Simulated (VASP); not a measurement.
Set up this calculation in VASP 6.6.1, as the native input.

```yaml
Task: relaxation of the atoms
Functional: LDA
Potentials_or_basis: VASP PAW LDA potentials, release 64 (Si)
Cutoff: 520 eV
k_mesh: 2 × 2 × 2
Occupations: gaussian, width 0.05 eV
Spin: no spin polarisation
Dipole_correction: no
Further_INCAR_settings: LREAL = Auto; ALGO = Normal; EDIFF = 1e-07; IBRION = 2; EDIFFG = -0.03; NSW = 80
```

The structure of Si (a cell with a defect) lies in POSCAR:

```
Si
1.0
    0.0000000000      5.4300000000      5.4300000000
    5.4300000000      0.0000000000      5.4300000000
    5.4300000000      5.4300000000      0.0000000000
Si
17
Direct
    0.0000000000      0.0000000000      0.0000000000
    0.1250000000      0.1250000000      0.1250000000
    0.0000000000      0.0000000000      0.5000000000
    0.1250000000      0.1250000000      0.6250000000
    0.0000000000      0.5000000000      0.0000000000
    0.1250000000      0.6250000000      0.1250000000
    0.0000000000      0.5000000000      0.5000000000
    0.1250000000      0.6250000000      0.6250000000
    0.5000000000      0.0000000000      0.0000000000
    0.6250000000      0.1250000000      0.1250000000
    0.5000000000      0.0000000000      0.5000000000
    0.6250000000      0.1250000000      0.6250000000
    0.5000000000      0.5000000000      0.0000000000
    0.6250000000      0.6250000000      0.1250000000
    0.5000000000      0.5000000000      0.5000000000
    0.6250000000      0.6250000000      0.6250000000
    0.3672027000      0.3802954000      0.8702074000
```

These files were run (other wordings do the same):

INCAR

```
PREC = Accurate
ENCUT = 520
EDIFF = 1E-7
ISMEAR = 0
SIGMA = 0.05
LREAL = Auto
LASPH = T
NELM = 100
ALGO = Normal
ISIF = 2
LWAVE = F
LCHARG = F
GGA = CA
IBRION = 2
NSW = 80
EDIFFG = -0.03
```

KPOINTS

```
regular mesh
0
Gamma
  2 2 2
```

Potentials or basis: VASP PAW LDA potentials, release 64 (Si).

The run is started by

```bash
$ cat potpaw_LDA.64/Si/POTCAR > POTCAR
$ mpirun -np 1 vasp_std > vasp.out
```

It gave:

```yaml
Energy_gained_by_relaxing: 7.3 meV/atom
Ionic_steps: 7
Pressure_after_relaxing: 1.7 GPa
Largest_force_after_relaxing: 0.026 eV/Å
Band_gap_on_the_k_mesh: zero (bands 34 and 35 overlap by 0.24 eV)
```

Caveat: the k points lie up to 0.50 Å⁻¹ apart.

Wall time 5.7 min on 1 thread of Intel(R) Xeon(R) 6975P-C (Granite Rapids), on a shared host, peak memory 0.38 GiB.
